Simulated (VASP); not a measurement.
# Se (Pm-3m) in VASP: single point with PBEsol

Aim: the single point of Se with PBEsol.

All numbers are computed with VASP 6.6.1; they aren't measurements. Logs are shortened: lines on timing, memory, paths and dates and some standing lists are left out, and cuts for length are marked.

## 1. The cell of the first run

Symmetry: Pm-3m, No. 221, cubic system. Conventional cell: a = 3.753 Å, b = 3.753 Å, c = 3.753 Å, α = 90.00°, β = 90.00°, γ = 90.00°. Se (site symmetry m-3m) has 6 Se at 3.75 Å within 4.9 Å.

This isn't the form of Se at room conditions, which is trigonal, of chains.

## 2. Single point, PBEsol

File INCAR:

```
SYSTEM = Se
PREC = Accurate
ENCUT = 500
EDIFF = 1E-6
ISMEAR = -1
SIGMA = 0.05
LREAL = .False.
LASPH = .True.
NELM = 120
ALGO = Normal
ISIF = 2
LWAVE = .False.
LCHARG = .False.
GGA = PS
NBANDS = 9
GGA_COMPAT = .False.
```

File KPOINTS:

```
Automatic mesh
0
Gamma
  8 8 8
  0 0 0
```

File POSCAR:

```
Se
1.0
    3.7526500000      0.0000000000      0.0000000000
    0.0000000000      3.7526500000      0.0000000000
    0.0000000000      0.0000000000      3.7526500000
Se
1
Direct
    0.0000000000      0.0000000000      0.0000000000
```

Potentials or basis: VASP PAW PBE potentials, release 64 (Se).

Launch:

```
cat potpaw_PBE.64/Se/POTCAR > POTCAR
mpirun -np 1 vasp_std > vasp.out
```

OUTCAR:

```text
SYSTEM = Se
   PREC = Accurate
   ENCUT = 500
   EDIFF = 1E-6
   ISMEAR = -1
   LREAL = .False.
   LASPH = .True.
   NELM = 120
   ISIF = 2
   GGA = PS

 ion  position               nearest neighbor table
   1  0.000  0.000  0.000-

  LATTYP: Found a simple cubic cell.
 ALAT       =     3.7526500000

  Lattice vectors:

 A1 = (   3.7526500000,   0.0000000000,   0.0000000000)
 A2 = (   0.0000000000,   3.7526500000,   0.0000000000)
 A3 = (   0.0000000000,   0.0000000000,   3.7526500000)

Analysis of symmetry for initial positions (statically):
=====================================================================
 Subroutine PRICEL returns:
 Original cell was already a primitive cell.

 Routine SETGRP: Setting up the symmetry group for a
 simple cubic supercell.

 Subroutine GETGRP returns: Found 48 space group operations
 (whereof 48 operations were pure point group operations)
 out of a pool of 48 trial point group operations.

The static configuration has the point symmetry O_h .

Analysis of symmetry for dynamics (positions and initial velocities):
=====================================================================
 Subroutine PRICEL returns:
 Original cell was already a primitive cell.

 Routine SETGRP: Setting up the symmetry group for a
 simple cubic supercell.

 Subroutine GETGRP returns: Found 48 space group operations
 (whereof 48 operations were pure point group operations)
 out of a pool of 48 trial point group operations.

The dynamic configuration has the point symmetry O_h .

 Subroutine INISYM returns: Found 48 space group operations
 (whereof 48 operations are pure point group operations),
 and found     1 'primitive' translations

----------------------------------------------------------------------------------------

                                     Primitive cell

  volume of cell :      52.8463

  direct lattice vectors                    reciprocal lattice vectors
     3.752650000  0.000000000  0.000000000     0.266478355  0.000000000  0.000000000
     0.000000000  3.752650000  0.000000000     0.000000000  0.266478355  0.000000000
     0.000000000  0.000000000  3.752650000     0.000000000  0.000000000  0.266478355

  length of vectors
     3.752650000  3.752650000  3.752650000     0.266478355  0.266478355  0.266478355

  position of ions in fractional coordinates (direct lattice)
     0.000000000  0.000000000  0.000000000

  ion indices of the primitive-cell ions
   primitive index   ion index
                 1           1

----------------------------------------------------------------------------------------

 KPOINTS: Automatic mesh

Automatic generation of k-mesh.
 Grid dimensions read from file:
 generate k-points for:    8    8    8

 Generating k-lattice:

  Cartesian coordinates                     Fractional coordinates (reciprocal lattice)
     0.033309794  0.000000000  0.000000000     0.125000000  0.000000000  0.000000000
     0.000000000  0.033309794  0.000000000     0.000000000  0.125000000  0.000000000
     0.000000000  0.000000000  0.033309794     0.000000000  0.000000000  0.125000000

  Length of vectors
     0.033309794  0.033309794  0.033309794

  Shift w.r.t. Gamma in fractional coordinates (k-lattice)
     0.000000000  0.000000000  0.000000000

 Subroutine IBZKPT returns following result:
 ===========================================

 Found     35 irreducible k-points:

 Following reciprocal coordinates:
            Coordinates               Weight
  0.000000  0.000000  0.000000      1.000000
  0.125000  0.000000  0.000000      6.000000
  0.250000  0.000000  0.000000      6.000000
  0.375000  0.000000  0.000000      6.000000
  0.500000  0.000000  0.000000      3.000000
  0.125000  0.125000  0.000000     12.000000
[... 16 lines left out ...]
  0.375000  0.375000  0.125000     24.000000
  0.500000  0.375000  0.125000     24.000000
 [... further k-points ...]
   k-points           NKPTS =     35   k-points in BZ     NKDIM =     35   number of bands    NBANDS=      9
   number of dos      NEDOS =    301   number of ions     NIONS =      1
   total plane-waves  NPLWV =  21952
   dimension x,y,z NGX =    28 NGY =   28 NGZ =   28
   dimension x,y,z NGXF=    56 NGYF=   56 NGZF=   56
   ions per type =               1
   NGX,Y,Z   is equivalent  to a cutoff of  12.40, 12.40, 12.40 a.u.
   NGXF,Y,Z  is equivalent  to a cutoff of  24.81, 24.81, 24.81 a.u.
 SYSTEM =  Se
   PREC   = accura    normal or accurate (medium, high low for compatibility)
   ISTART =      0    job   : 0-new  1-cont  2-samecut
   ICHARG =      2    charge: 1-file 2-atom 10-const
   ISPIN  =      1    spin polarized calculation?
   LNONCOLLINEAR =      F non collinear calculations
   LSORBIT =      F    spin-orbit coupling
   LASPH  =      T    aspherical Exc in radial PAW
   ENCUT  =  500.0 eV  36.75 Ry    6.06 a.u.   6.84  6.84  6.84*2*pi/ulx,y,z
   NELM   =    120;   NELMIN=  2; NELMDL= -5     # of ELM steps
   EDIFF  = 0.1E-05   stopping-criterion for ELM
   LREAL  =      F    real-space projection
   EDIFFG = 0.1E-04   stopping-criterion for IOM
   NSW    =      0    number of steps for IOM
   IBRION =     -1    ionic relax: 0-MD 1-quasi-New 2-CG
   NFREE  =      0    steps in history (QN), initial steepest desc. (CG)
   ISIF   =      2    stress and relaxation
   ISYM   =      2    0-nonsym 1-usesym 2-fastsym
   POTIM  = 0.5000    time-step for ionic-motion
   TEBEG  =    0.0;   TEEND  =   0.0 temperature during run
   PSTRESS=    0.0 pullay stress
   NELECT =       6.0000    total number of electrons
   NUPDOWN=      -1.0000    fix difference up-down
   EMIN   =  10.00;   EMAX   =-10.00  energy-range for DOS
   EFERMI =   0.00;   METHOD = LEGACY
   ISMEAR =    -1;   SIGMA  =   0.05  broadening in eV -4-tet -1-fermi 0-gaus
   EFERMI_NEDOS =   21; number of points for ismear=-14 and -15
   IALGO  =     38    algorithm
   IMIX   =      4    mixing-type and parameters
     AMIX     =   0.40;   BMIX     =  1.00
     AMIX_MAG =   1.60;   BMIX_MAG =  1.00
  volume/ion in A,a.u.               =      52.85       356.62
  Fermi-wavevector in a.u.,A,eV,Ry     =   0.792721  1.498026  8.549997  0.628407
  Thomas-Fermi vector in A             =   1.898516
   LORBIT       =      0    0 simple, 1 ext, 2 COOP (PROOUT), +10 PAW based schemes
   GGA     = PS    functional components
   LHFCALC =     F    Hartree Fock is set to
   AEXX    =    0.0000 exact exchange contribution
   IVDW    =     0    specifies the selected vdW correction
   LEPSILON=     F    determine dielectric tensor
   LRPA    =     F    only Hartree local field effects (RPA)
 non-spin polarized calculation
  energy-cutoff  :      500.00
  volume of cell :       52.85
 maximum number of plane-waves:      1376
 NGX is ok and might be reduce to    28
   NGX = 13   NGY = 13   NGZ = 13

 number of electron       5.9999999 magnetization

 Free energy of the ion-electron system (eV)
  ---------------------------------------------------
  ext. energy  EPLUGINS =         0.00000000
  ---------------------------------------------------
  free energy    TOTEN  =        -1.79281162 eV

  energy without entropy =       -1.77743267  energy(sigma->0) =       -1.78512214

 E-fermi :  -2.2101     XC(G=0):  -6.6086

 val. band max:       -2.2439477641   @ k =   0.1250   0.1250   0.0000
 cond. band min:      -2.1999514681   @ k =   0.1250   0.1250   0.1250
 fundamental gap:      0.0439962961
 Fermi energy:        -2.2100884458

 k-point     1 :       0.0000    0.0000    0.0000
  band No.  band energies     occupation
      1     -14.1211      2.00000
      2      -1.8744      0.00243
      3      -1.8744      0.00243
      4      -1.8744      0.00243
      5       2.8354      0.00000
      6       6.2167      0.00000
      7       6.2167      0.00000
      8      13.4759      0.00000
      9      13.5382      0.00000

 k-point     2 :       0.1250    0.0000    0.0000
  band No.  band energies     occupation
      1     -14.0783      2.00000
      2      -2.3618      1.90816
      3      -1.8356      0.00112
      4      -1.8356      0.00112
      5       3.2313      0.00000
      6       6.3338      0.00000
      7       6.6872      0.00000
      8      11.9593      0.00000
      9      11.9593      0.00000

 k-point     3 :       0.2500    0.0000    0.0000
  band No.  band energies     occupation
      1     -13.9713      2.00000
      2      -3.2837      2.00000
      3      -1.7387      0.00016
      4      -1.7387      0.00016
      5       3.9894      0.00000
      6       6.6568      0.00000
      7       7.5719      0.00000
      8      10.5874      0.00000
      9      10.5874      0.00000

 k-point     4 :       0.3750    0.0000    0.0000
  band No.  band energies     occupation
      1     -13.8579      2.00000
      2      -4.0204      2.00000
      3      -1.6372      0.00002
      4      -1.6372      0.00002
      5       4.7993      0.00000
      6       7.0678      0.00000
      7       7.4185      0.00000
      8       9.6787      0.00000
      9       9.6787      0.00000

 k-point     5 :       0.5000    0.0000    0.0000
  band No.  band energies     occupation
      1     -13.8090      2.00000
      2      -4.2935      2.00000
      3      -1.5937      0.00001
      4      -1.5937      0.00001
      5       5.3168      0.00000
      6       6.9167      0.00000
      7       7.2821      0.00000
      8       9.3607      0.00000
      9       9.3607      0.00000

 k-point     6 :       0.1250    0.1250    0.0000
  band No.  band energies     occupation
      1     -14.0360      2.00000
      2      -2.3800      1.93535
      3      -2.2439      1.32622
      4      -1.7972      0.00052
      5       3.6201      0.00000
      6       6.6199      0.00000
      7       6.9612      0.00000
      8      10.6481      0.00000
      9      11.7299      0.00000
[... 169 lines left out ...]
 k-point    21 :       0.3750    0.2500    0.1250
  band No.  band energies     occupation
      1     -13.6773      2.00000
      2      -3.7272      2.00000
      3      -2.8502      1.99999
      4      -1.9086      0.00480
      5       5.2500      0.00000
      6       6.9250      0.00000
      7       8.1632      0.00000
      8       9.0365      0.00000
      9      10.4587      0.00000

 k-point    22 :       0.5000    0.2500    0.1250
  band No.  band energies     occupation
      1     -13.6305      2.00000
      2      -3.9870      2.00000
      3      -2.7836      1.99998
      4      -1.8589      0.00178
      5       5.1575      0.00000
      6       7.0327      0.00000
      7       7.7628      0.00000
      8       9.0683      0.00000
      9      10.7506      0.00000

 k-point    23 :       0.3750    0.3750    0.1250
  band No.  band energies     occupation
      1     -13.5718      2.00000
      2      -3.5805      2.00000
      3      -3.4996      2.00000
      4      -1.8002      0.00055
      5       4.5778      0.00000
      6       7.2622      0.00000
      7       8.4154      0.00000
      8       8.8312      0.00000
      9      11.3351      0.00000

 k-point    24 :       0.5000    0.3750    0.1250
  band No.  band energies     occupation
      1     -13.5264      2.00000
      2      -3.7973      2.00000
      3      -3.4587      2.00000
      4      -1.7533      0.00022
      5       4.2765      0.00000
      6       7.6492      0.00000
      7       8.0328      0.00000
      8       8.8756      0.00000
      9      11.6121      0.00000

 [... further k-points ...]

------------------------ aborting loop because EDIFF is reached ----------------------------------------

  FORCE on cell =-STRESS in cart. coord.  units (eV):
  Direction    XX          YY          ZZ          XY          YZ          ZX
  --------------------------------------------------------------------------------------
  -------------------------------------------------------------------------------------
  Total       -2.5586679     -2.5586679     -2.5586679     -0.0000000      0.0000000     -0.0000000
  in kB      -77.5729515    -77.5729515    -77.5729515     -0.0000000      0.0000000     -0.0000000
  external PRESSURE =     -77.5729515 kB  Pullay stress =       0.0000000 kB

 VOLUME and BASIS-vectors are now :
 -----------------------------------------------------------------------------
  energy-cutoff  :      500.00
  volume of cell :       52.85
      direct lattice vectors                 reciprocal lattice vectors
     3.752650000  0.000000000  0.000000000     0.266478355  0.000000000  0.000000000
     0.000000000  3.752650000  0.000000000     0.000000000  0.266478355  0.000000000
     0.000000000  0.000000000  3.752650000     0.000000000  0.000000000  0.266478355

 POSITION                                       TOTAL-FORCE (eV/Angst)
 -----------------------------------------------------------------------------------
      0.00000      0.00000      0.00000         0.000000      0.000000      0.000000
 -----------------------------------------------------------------------------------
    total drift:                                0.000000      0.000000      0.000000

  FREE ENERGIE OF THE ION-ELECTRON SYSTEM (eV)
  ---------------------------------------------------
  free  energy   TOTEN  =        -1.7928116168 eV

  energy  without entropy=       -1.7774326676  energy(sigma->0) =       -1.78512214
```

It took 12 s on 1 thread of Intel Xeon 8259CL, shared host; peak memory 0.16 GiB.

What came out:

```yaml
Free_energy: -1.7928 eV
Pressure: -7.8 GPa
Band_gap_on_the_k_mesh: zero (bands 3 and 4 overlap by 1.74 eV)
```

Caveat: the cell stands under tension; the PAW data sets were made with another functional, which shifts forces and pressure a little.

The gap in the log of VASP goes by the Fermi energy; the results here count the filled bands.